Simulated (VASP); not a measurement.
Mg2O5 (cubic X2O5 type), 14 atoms in the cell. It takes space group Pn-3m (No. 224, cubic). Conventional cell: a = 5.073 Å, b = 5.073 Å, c = 5.073 Å, α = 90.00°, β = 90.00°, γ = 90.00°. Within 2.9 Å of Mg (site symmetry -3m) lie 12 O at 2.20 to 2.54 Å. O (site symmetry -3m) has 6 O at 2.20 Å and 6 Mg at 2.54 Å within 2.9 Å. O (site symmetry -42m) has 4 Mg at 2.20 Å and 8 O at 2.20 to 2.54 Å within 2.9 Å. 

* Program: VASP 6.6.1
* Task: single point
* Functional: PBE
* Potentials or basis: VASP PAW PBE potentials, release 64 (Mg, O)
* Cutoff: 520 eV
* k mesh: 11 × 11 × 11
* Occupations: fermi-dirac, width 0.0612256 eV
* Spin: no spin polarisation
* Dipole correction: no
* Further INCAR settings: ALGO = Normal; EDIFF = 1e-07; NBANDS = 47

Potentials or basis: VASP PAW PBE potentials, release 64 (Mg, O).

The run is started by

```console
$ cat potpaw_PBE.64/Mg/POTCAR potpaw_PBE.64/O/POTCAR > POTCAR
$ mpirun -np 1 vasp_std > vasp.out
```

Hardware: 1 thread of Intel(R) Xeon(R) Platinum 8488C (Sapphire Rapids) (shared host).

Problem. Estimate the wall time of this run.

Solution. Wall time 5.7 min on 1 thread of Intel(R) Xeon(R) Platinum 8488C (Sapphire Rapids) (shared host), peak memory 0.39 GiB. Counts: scf iterations 17, k points 56.
